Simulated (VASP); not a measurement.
# Ba (Cmcm) in VASP: further runs

The runs below take Ba through single point, with PBE.

All numbers are computed with VASP 6.6.1; they aren't measurements. Logs are shortened: lines on timing, memory, paths and dates and some standing lists are left out, and cuts for length are marked.

## (1) The cell of the first run

Symmetry: Cmcm, No. 63, orthorhombic system. The conventional cell has a = 7.037 Å, b = 4.931 Å, c = 7.043 Å, α = 90.00°, β = 90.00°, γ = 90.00°. Within 5.6 Å of Ba (site symmetry m2m) lie 14 Ba at 4.28 to 4.98 Å.

## (2) Single point, PBE

INCAR

```
PREC     = Accurate       # precision mode
ENCUT    = 520            # plane-wave cutoff, eV
EDIFF    = 1E-6           # SCF threshold, eV
ISMEAR   = -1             # smearing method
SIGMA    = 0.05           # smearing width, eV
LREAL    = False          # projectors in reciprocal space
LASPH    = True           # aspherical terms in the spheres
NELM     = 100            # most SCF steps
ALGO     = Fast           # electronic algorithm
ISIF     = 2              # what is computed and relaxed
LWAVE    = False          # write WAVECAR
LCHARG   = False          # write CHGCAR
GGA      = PE             # functional
NBANDS   = 17             # bands
```

KPOINTS

```
Automatic mesh
0
Gamma
  7 7 4
```

POSCAR

```
Ba
1.0
    3.5184516516     -2.4655244207      0.0000000000
    3.5184516516      2.4655244207      0.0000000000
    0.0000000000      0.0000000000      7.0432683794
Ba
2
Direct
    0.2532260300      0.7467739700      0.7500000000
    0.7467739700      0.2532260300      0.2500000000
```

Potentials or basis: VASP PAW PBE potentials, release 64 (Ba_sv).

Started as:

```bash
$ cat potpaw_PBE.64/Ba_sv/POTCAR > POTCAR
$ mpirun -np 1 vasp_std > vasp.out
```

OUTCAR:

```text
PREC = Accurate
   ENCUT = 520
   EDIFF = 1E-6
   ISMEAR = -1
   LREAL = False
   LASPH = True
   NELM = 100
   ISIF = 2
   GGA = PE

 ion  position               nearest neighbor table
   1  0.253  0.747  0.750-   2 4.28   2 4.28   2 4.32   2 4.32
   2  0.747  0.253  0.250-   1 4.28   1 4.28   1 4.32   1 4.32

  LATTYP: Found a base centered orthorhombic cell.
 ALAT       =     4.9310488414
 B/A-ratio  =     1.4270601508
 C/A-ratio  =     1.4283509667

  Lattice vectors:

 A1 = (  -3.5184516516,  -2.4655244207,   0.0000000000)
 A2 = (   3.5184516516,  -2.4655244207,   0.0000000000)
 A3 = (   0.0000000000,   0.0000000000,   7.0432683794)

Analysis of symmetry for initial positions (statically):
=====================================================================
 Subroutine PRICEL returns:
 Original cell was already a primitive cell.

 Routine SETGRP: Setting up the symmetry group for a
 base centered orthorhombic supercell.

 Subroutine GETGRP returns: Found  8 space group operations
 (whereof  4 operations were pure point group operations)
 out of a pool of  8 trial point group operations.

The static configuration has the point symmetry C_2h.
 The point group associated with its full space group is D_2h.

Analysis of symmetry for dynamics (positions and initial velocities):
=====================================================================
 Subroutine PRICEL returns:
 Original cell was already a primitive cell.

 Routine SETGRP: Setting up the symmetry group for a
 base centered orthorhombic supercell.

 Subroutine GETGRP returns: Found  8 space group operations
 (whereof  4 operations were pure point group operations)
 out of a pool of  8 trial point group operations.

The dynamic configuration has the point symmetry C_2h.
 The point group associated with its full space group is D_2h.

 Subroutine INISYM returns: Found  8 space group operations
 (whereof  4 operations are pure point group operations),
 and found     1 'primitive' translations

----------------------------------------------------------------------------------------

                                     Primitive cell

  volume of cell :     122.1983

  direct lattice vectors                    reciprocal lattice vectors
     3.518451652 -2.465524421  0.000000000     0.142107964 -0.202796612  0.000000000
     3.518451652  2.465524421  0.000000000     0.142107964  0.202796612  0.000000000
     0.000000000  0.000000000  7.043268379     0.000000000  0.000000000  0.141979539

  length of vectors
     4.296313850  4.296313850  7.043268379     0.247631055  0.247631055  0.141979539

  position of ions in fractional coordinates (direct lattice)
     0.253226030  0.746773970  0.750000000
     0.746773970  0.253226030  0.250000000

  ion indices of the primitive-cell ions
   primitive index   ion index
                 1           1
                 2           2

----------------------------------------------------------------------------------------

 KPOINTS: Automatic mesh

Automatic generation of k-mesh.
 Grid dimensions read from file:
 generate k-points for:    7    7    4

 Generating k-lattice:

  Cartesian coordinates                     Fractional coordinates (reciprocal lattice)
     0.020301138 -0.028970945  0.000000000     0.142857143  0.000000000  0.000000000
     0.020301138  0.028970945  0.000000000     0.000000000  0.142857143  0.000000000
     0.000000000  0.000000000  0.035494885     0.000000000  0.000000000  0.250000000

  Length of vectors
     0.035375865  0.035375865  0.035494885

  Shift w.r.t. Gamma in fractional coordinates (k-lattice)
     0.000000000  0.000000000  0.000000000

 Subroutine IBZKPT returns following result:
 ===========================================

 Found     48 irreducible k-points:

 Following reciprocal coordinates:
            Coordinates               Weight
  0.000000  0.000000  0.000000      1.000000
  0.142857  0.000000  0.000000      4.000000
  0.285714 -0.000000  0.000000      4.000000
  0.428571 -0.000000  0.000000      4.000000
  0.142857  0.142857  0.000000      2.000000
  0.285714  0.142857  0.000000      4.000000
[... 16 lines left out ...]
  0.428571  0.142857  0.250000      8.000000
 -0.428571  0.142857  0.250000      8.000000
 [... further k-points ...]
   k-points           NKPTS =     48   k-points in BZ     NKDIM =     48   number of bands    NBANDS=     17
   number of dos      NEDOS =    301   number of ions     NIONS =      2
   total plane-waves  NPLWV =  55296
   dimension x,y,z NGX =    32 NGY =   32 NGZ =   54
   dimension x,y,z NGXF=    64 NGYF=   64 NGZF=  108
   ions per type =               2
   NGX,Y,Z   is equivalent  to a cutoff of  12.38, 12.38, 12.75 a.u.
   NGXF,Y,Z  is equivalent  to a cutoff of  24.76, 24.76, 25.49 a.u.
 SYSTEM =  unknown system
   PREC   = accura    normal or accurate (medium, high low for compatibility)
   ISTART =      0    job   : 0-new  1-cont  2-samecut
   ICHARG =      2    charge: 1-file 2-atom 10-const
   ISPIN  =      1    spin polarized calculation?
   LNONCOLLINEAR =      F non collinear calculations
   LSORBIT =      F    spin-orbit coupling
   LASPH  =      T    aspherical Exc in radial PAW
   ENCUT  =  520.0 eV  38.22 Ry    6.18 a.u.   7.99  7.99 13.10*2*pi/ulx,y,z
   NELM   =    100;   NELMIN=  2; NELMDL= -5     # of ELM steps
   EDIFF  = 0.1E-05   stopping-criterion for ELM
   LREAL  =      F    real-space projection
   EDIFFG = 0.1E-04   stopping-criterion for IOM
   NSW    =      0    number of steps for IOM
   IBRION =     -1    ionic relax: 0-MD 1-quasi-New 2-CG
   NFREE  =      0    steps in history (QN), initial steepest desc. (CG)
   ISIF   =      2    stress and relaxation
   ISYM   =      2    0-nonsym 1-usesym 2-fastsym
   POTIM  = 0.5000    time-step for ionic-motion
   TEBEG  =    0.0;   TEEND  =   0.0 temperature during run
   PSTRESS=    0.0 pullay stress
   NELECT =      20.0000    total number of electrons
   NUPDOWN=      -1.0000    fix difference up-down
   EMIN   =  10.00;   EMAX   =-10.00  energy-range for DOS
   EFERMI =   0.00;   METHOD = LEGACY
   ISMEAR =    -1;   SIGMA  =   0.05  broadening in eV -4-tet -1-fermi 0-gaus
   EFERMI_NEDOS =   21; number of points for ismear=-14 and -15
   IALGO  =     68    algorithm
   IMIX   =      4    mixing-type and parameters
     AMIX     =   0.40;   BMIX     =  1.00
     AMIX_MAG =   1.60;   BMIX_MAG =  1.00
  volume/ion in A,a.u.               =      61.10       412.32
  Fermi-wavevector in a.u.,A,eV,Ry     =   0.895495  1.692240 10.910663  0.801911
  Thomas-Fermi vector in A             =   2.017834
   LORBIT       =      0    0 simple, 1 ext, 2 COOP (PROOUT), +10 PAW based schemes
   GGA     = PE    functional components
   LHFCALC =     F    Hartree Fock is set to
   AEXX    =    0.0000 exact exchange contribution
   IVDW    =     0    specifies the selected vdW correction
   LEPSILON=     F    determine dielectric tensor
   LRPA    =     F    only Hartree local field effects (RPA)
 non-spin polarized calculation
 RMM-DIIS sequential band-by-band and
  energy-cutoff  :      520.00
  volume of cell :      122.20
 maximum number of plane-waves:      3312
   NGX = 15   NGY = 15   NGZ = 27

 number of electron      20.0000000 magnetization

 Free energy of the ion-electron system (eV)
  ---------------------------------------------------
  ext. energy  EPLUGINS =         0.00000000
  ---------------------------------------------------
  free energy    TOTEN  =        -3.81657764 eV

  energy without entropy =       -3.79508928  energy(sigma->0) =       -3.80583346

 E-fermi :   1.7276     XC(G=0):  -7.5074

 val. band max:        1.7257803741   @ k =   0.2857   0.2857   0.0000
 cond. band min:       1.7483252030   @ k =  -0.4286   0.1429   0.0000
 fundamental gap:      0.0225448290
 Fermi energy:         1.7276411354

 k-point     1 :       0.0000    0.0000    0.0000
  band No.  band energies     occupation
      1     -27.0840      2.00000
      2     -27.0348      2.00000
      3     -12.5227      2.00000
      4     -12.1729      2.00000
      5     -12.0178      2.00000
      6     -12.0163      2.00000
[... 9 lines left out ...]
     16       4.9917      0.00000
     17       5.0825      0.00000

 k-point     2 :       0.1429    0.0000    0.0000
  band No.  band energies     occupation
      1     -27.0769      2.00000
      2     -27.0325      2.00000
      3     -12.4905      2.00000
      4     -12.2086      2.00000
      5     -12.0944      2.00000
      6     -12.0506      2.00000
[... 9 lines left out ...]
     16       4.7527      0.00000
     17       4.8922      0.00000

 k-point     3 :       0.2857   -0.0000    0.0000
  band No.  band energies     occupation
      1     -27.0595      2.00000
      2     -27.0286      2.00000
      3     -12.4038      2.00000
      4     -12.3253      2.00000
      5     -12.2673      2.00000
      6     -12.0849      2.00000
[... 9 lines left out ...]
     16       4.8150      0.00000
     17       5.2455      0.00000

 k-point     4 :       0.4286   -0.0000    0.0000
  band No.  band energies     occupation
      1     -27.0411      2.00000
      2     -27.0299      2.00000
      3     -12.4244      2.00000
      4     -12.4062      2.00000
      5     -12.2885      2.00000
      6     -12.1726      2.00000
[... 9 lines left out ...]
     16       5.0642      0.00000
     17       5.5275      0.00000
[... 343 lines left out ...]
      1     -27.0558      2.00000
      2     -27.0274      2.00000
      3     -12.4153      2.00000
      4     -12.2792      2.00000
      5     -12.2566      2.00000
      6     -12.1229      2.00000
[... 9 lines left out ...]
     16       4.3351      0.00000
     17       4.8428      0.00000

 k-point    23 :       0.4286    0.1429    0.2500
  band No.  band energies     occupation
      1     -27.0417      2.00000
      2     -27.0237      2.00000
      3     -12.4627      2.00000
      4     -12.4178      2.00000
      5     -12.2598      2.00000
      6     -12.1644      2.00000
[... 9 lines left out ...]
     16       4.8818      0.00000
     17       5.6518      0.00000

 k-point    24 :      -0.4286    0.1429    0.2500
  band No.  band energies     occupation
      1     -27.0335      2.00000
      2     -27.0293      2.00000
      3     -12.4638      2.00000
      4     -12.4546      2.00000
      5     -12.2195      2.00000
      6     -12.2085      2.00000
[... 9 lines left out ...]
     16       5.2869      0.00000
     17       5.7178      0.00000

 [... further k-points ...]

------------------------ aborting loop because EDIFF is reached ----------------------------------------

  FORCE on cell =-STRESS in cart. coord.  units (eV):
  Direction    XX          YY          ZZ          XY          YZ          ZX
  --------------------------------------------------------------------------------------
  -------------------------------------------------------------------------------------
  Total        0.3140132      0.3522804      0.2831353      0.0000000      0.0000000      0.0000000
  in kB        4.1171190      4.6188504      3.7122692      0.0000000      0.0000000      0.0000000
  external PRESSURE =       4.1494129 kB  Pullay stress =       0.0000000 kB

 VOLUME and BASIS-vectors are now :
 -----------------------------------------------------------------------------
  energy-cutoff  :      520.00
  volume of cell :      122.20
      direct lattice vectors                 reciprocal lattice vectors
     3.518451652 -2.465524421  0.000000000     0.142107964 -0.202796612  0.000000000
     3.518451652  2.465524421  0.000000000     0.142107964  0.202796612  0.000000000
     0.000000000  0.000000000  7.043268379     0.000000000  0.000000000  0.141979539

 POSITION                                       TOTAL-FORCE (eV/Angst)
 -----------------------------------------------------------------------------------
      3.51845      1.21685      5.28245         0.000000      0.021774      0.000000
      3.51845     -1.21685      1.76082         0.000000     -0.021774      0.000000
 -----------------------------------------------------------------------------------
    total drift:                               -0.000000      0.000000     -0.000000

  FREE ENERGIE OF THE ION-ELECTRON SYSTEM (eV)
  ---------------------------------------------------
  free  energy   TOTEN  =        -3.8165776445 eV

  energy  without entropy=       -3.7950892826  energy(sigma->0) =       -3.80583346
```

It took 40 s on 1 thread of AMD EPYC 9R45 (Zen 5), shared host; peak memory 0.24 GiB.

What came out:

```
Free energy            : -3.8166 eV
Pressure               : 0.4 GPa
Largest force          : 0.022 eV/Å
Band gap on the k mesh : zero (bands 10 and 11 overlap by 0.92 eV)
```

Forces in eV/Å, atoms in the order of the input:
```
Ba   0.000  0.022  0.000
Ba   0.000 -0.022  0.000
```

Caveat: spin-orbit coupling is left out, which moves the levels of the heavy elements.

## (3) Single point, PBE

This run uses another cell than the first one, of 62.40 Å³/atom.

INCAR

```
ALGO = Normal
EDIFF = 1E-6
ENCUT = 520
GGA = PE
ISIF = 2
ISMEAR = -1
LASPH = T
LCHARG = F
LREAL = F
LWAVE = F
NBANDS = 17
NELM = 100
PREC = Accurate
SIGMA = 0.05
```

KPOINTS

```
k-points
0
Gamma
  7 7 4
```

POSCAR

```
Ba
1.0
    3.5432302965     -2.4828878408      0.0000000000
    3.5432302965      2.4828878408      0.0000000000
    0.0000000000      0.0000000000      7.0928704952
Ba
2
Direct
    0.2532260300      0.7467739700      0.7500000000
    0.7467739700      0.2532260300      0.2500000000
```

Potentials or basis: VASP PAW PBE potentials, release 64 (Ba_sv).

Started as:

```bash
$ cat potpaw_PBE.64/Ba_sv/POTCAR > POTCAR
$ mpirun -np 1 vasp_std > vasp.out
```

OUTCAR:

```text
EDIFF = 1E-6
   ENCUT = 520
   GGA = PE
   ISIF = 2
   ISMEAR = -1
   LASPH = T
   LREAL = F
   NELM = 100
   PREC = Accurate

 ion  position               nearest neighbor table
   1  0.253  0.747  0.750-   2 4.31   2 4.31   2 4.35   2 4.35
   2  0.747  0.253  0.250-   1 4.31   1 4.31   1 4.35   1 4.35

  LATTYP: Found a base centered orthorhombic cell.
 ALAT       =     4.9657756816
 B/A-ratio  =     1.4270601508
 C/A-ratio  =     1.4283509667

  Lattice vectors:

 A1 = (  -3.5432302965,  -2.4828878408,   0.0000000000)
 A2 = (   3.5432302965,  -2.4828878408,   0.0000000000)
 A3 = (   0.0000000000,   0.0000000000,   7.0928704952)

Analysis of symmetry for initial positions (statically):
=====================================================================
 Subroutine PRICEL returns:
 Original cell was already a primitive cell.

 Routine SETGRP: Setting up the symmetry group for a
 base centered orthorhombic supercell.

 Subroutine GETGRP returns: Found  8 space group operations
 (whereof  4 operations were pure point group operations)
 out of a pool of  8 trial point group operations.

[... 161 lines left out ...]
  energy without entropy =       -3.80013716  energy(sigma->0) =       -3.81087788

 E-fermi :   1.6570     XC(G=0):  -7.4397

 val. band max:        1.6540621504   @ k =  -0.4286   0.1429   0.0000
 cond. band min:       1.6598312416   @ k =   0.2857   0.2857   0.0000
 fundamental gap:      0.0057690912
 Fermi energy:         1.6569755242

 k-point     1 :       0.0000    0.0000    0.0000
  band No.  band energies     occupation
      1     -27.1896      2.00000
      2     -27.1448      2.00000
      3     -12.6080      2.00000
      4     -12.2817      2.00000
      5     -12.1356      2.00000
      6     -12.1345      2.00000
[... 457 lines left out ...]
      4     -12.5442      2.00000
      5     -12.3247      2.00000
      6     -12.3147      2.00000
[... 9 lines left out ...]
     16       5.1505      0.00000
     17       5.5138      0.00000

 [... further k-points ...]

------------------------ aborting loop because EDIFF is reached ----------------------------------------

  FORCE on cell =-STRESS in cart. coord.  units (eV):
  Direction    XX          YY          ZZ          XY          YZ          ZX
  --------------------------------------------------------------------------------------
  -------------------------------------------------------------------------------------
  Total        0.1655141      0.1922025      0.1257582      0.0000000      0.0000000      0.0000000
  in kB        2.1248936      2.4675224      1.6145018      0.0000000      0.0000000      0.0000000
  external PRESSURE =       2.0689726 kB  Pullay stress =       0.0000000 kB

 VOLUME and BASIS-vectors are now :
 -----------------------------------------------------------------------------
  energy-cutoff  :      520.00
  volume of cell :      124.80
      direct lattice vectors                 reciprocal lattice vectors
     3.543230296 -2.482887841  0.000000000     0.141114169 -0.201378408  0.000000000
     3.543230296  2.482887841  0.000000000     0.141114169  0.201378408  0.000000000
     0.000000000  0.000000000  7.092870495     0.000000000  0.000000000  0.140986643

 POSITION                                       TOTAL-FORCE (eV/Angst)
 -----------------------------------------------------------------------------------
      3.54323      1.22542      5.31965         0.000000      0.021867      0.000000
      3.54323     -1.22542      1.77322         0.000000     -0.021867      0.000000
 -----------------------------------------------------------------------------------
    total drift:                                0.000000     -0.000000     -0.000000

  FREE ENERGIE OF THE ION-ELECTRON SYSTEM (eV)
  ---------------------------------------------------
  free  energy   TOTEN  =        -3.8216185993 eV

  energy  without entropy=       -3.8001371593  energy(sigma->0) =       -3.81087788
```

stdout:

```text
POSCAR found type information on POSCAR Ba
 POSCAR found :  1 types and       2 ions
 scaLAPACK will be used
 LDA part: xc-table for (Slater+PW92), standard interpolation
 POSCAR, INCAR and KPOINTS ok, starting setup
 FFT: planning ... GRIDC
 FFT: planning ... GRID_SOFT
 FFT: planning ... GRID
 WAVECAR not read
 entering main loop
```

It took 35 s on 1 thread of AMD EPYC 9R45 (Zen 5), shared host; peak memory 0.23 GiB.

Results:

- Free energy: -3.8216 eV
- Pressure: 0.2 GPa
- Largest force: 0.022 eV/Å
- Band gap on the k mesh: zero (bands 10 and 11 overlap by 0.91 eV)

Forces on the atoms (eV/Å):
```
Ba   0.000  0.022  0.000
Ba   0.000 -0.022  0.000
```

Caveat: spin-orbit coupling is left out, which moves the levels of the heavy elements.

[end of part 1 of 2]

The gap in the log of VASP goes by the Fermi energy; the results here count the filled bands.